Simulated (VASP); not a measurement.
Runs of VASP 6.6.1 on Ti. The structure is that of space group Fm-3m (No. 225), or close to it. The cells are those of the table. This isn't the form of Ti at room conditions, which is hcp.

```tsv
task	cell	k mesh	gap on the mesh (eV)	pressure (GPa)
single point	a = 2.868 Å, angles 60.0°, 1 atom	24 × 24 × 24	none	-0.3
single point	a = 2.966 Å, angles 122.4, 122.4, 85.8°, 1 atom	8 × 8 × 8	none	(a)
single point	a = 2.869 Å, angles 120.1, 120.1, 89.8°, 1 atom	8 × 8 × 8	none	-0.3
relaxation of cell and atoms	relaxed from a = 2.966 Å, angles 122.4, 122.4, 85.8°, 1 atom	8 × 8 × 8	none	-0.1
single point	a = 2.870 Å, angles 60.0°, 1 atom	8 × 8 × 8	none	-0.6
```

Alike in all rows: level PBEsol; potentials or basis VASP PAW PBE potentials, release 64 (Ti_sv); no spin polarisation; cutoff (eV) 500; smearing gaussian 0.1 eV.

Problem. Fill in the values left out.

Solution. (a) -6.2.

Caveats: the PAW data sets were made with another functional, which shifts forces and pressure a little; the cell stands under tension (at least some runs).

A gap of «none» marks levels without a gap at the run's occupations.

Wall time of the runs: PBEsol single point (4 runs), 6.8 to 38 s each; PBEsol cell relaxation, 45 s. They ran on one MPI rank of Intel Xeon (Emerald Rapids) or Intel Xeon 8481C. Launch command: `mpirun -np 1 vasp_std > vasp.out`. This isn't a like-for-like benchmark. The hosts were shared, so the times are rough.
